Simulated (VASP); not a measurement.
A run of VASP 6.6.1 is set up as follows.

Contents of INCAR:

```
SYSTEM = Ag3O4
ALGO = Normal ; EDIFF = 1E-7
EDIFFG = -0.01 ; ENCUT = 600
GGA = PE ; IBRION = 2
ISIF = 3 ; ISMEAR = 0
LASPH = .TRUE. ; LCHARG = .FALSE.
LREAL = .FALSE. ; LWAVE = .FALSE.
NELM = 100 ; NSW = 100
PREC = Accurate ; SIGMA = 0.1
```

File KPOINTS:

```
k-points
0
G
  8 8 8
  0 0 0
```

The input POSCAR:

```
Ag3O4
1.0
    4.4753454482      0.0000000000      0.0000000000
    0.0000000000      4.4753454482      0.0000000000
    0.0000000000      0.0000000000      4.4753454482
Ag O
3 4
Direct
    0.5000000000      0.5000000000      0.0000000000
    0.0000000000      0.5000000000      0.5000000000
    0.5000000000      0.0000000000      0.5000000000
    0.5000000000      0.5000000000      0.5000000000
    0.5000000000      0.0000000000      0.0000000000
    0.0000000000      0.5000000000      0.0000000000
    0.0000000000      0.0000000000      0.5000000000
```

Potentials or basis: VASP PAW PBE potentials, release 64 (Ag, O).

Run with:

```sh
$ cat potpaw_PBE.64/Ag/POTCAR potpaw_PBE.64/O/POTCAR > POTCAR
$ mpirun -np 1 vasp_std > vasp.out
```

Question: What does it give for the space group after relaxing (to 0.05 Å)?

Answer: Pm-3m (No. 221).

Question: Estimate the relaxed volume.

Answer: 12.74 Å³/atom.

Question: Predict the relaxed cell.

Answer: a = 4.468 Å, b = 4.468 Å, c = 4.468 Å, α = 90.00°, β = 90.00°, γ = 90.00°.

Final structure:
```cif
data_structure
_symmetry_space_group_name_H-M 'P 1'
_symmetry_Int_Tables_number 1
_cell_length_a 4.4676
_cell_length_b 4.4676
_cell_length_c 4.4676
_cell_angle_alpha 90.000
_cell_angle_beta 90.000
_cell_angle_gamma 90.000
_cell_volume 89.17
loop_
_atom_site_label
_atom_site_type_symbol
_atom_site_fract_x
_atom_site_fract_y
_atom_site_fract_z
_atom_site_occupancy
Ag1 Ag 0.50000 0.50000 0.00000 1
Ag2 Ag 0.00000 0.50000 0.50000 1
Ag3 Ag 0.50000 0.00000 0.50000 1
O1 O 0.50000 0.50000 0.50000 1
O2 O 0.50000 0.00000 0.00000 1
O3 O 0.00000 0.50000 0.00000 1
O4 O 0.00000 0.00000 0.50000 1
```

Caveat: an odd number of electrons without spin polarisation forces a metal; a magnetic or distorted state may lie lower.

The PBE cell relaxation behind this (7 atoms in its input) needed 2.6 min (wall time) on one MPI rank of Intel Xeon 6975P-C (Granite Rapids). The host was shared with other jobs, which can slow a run.
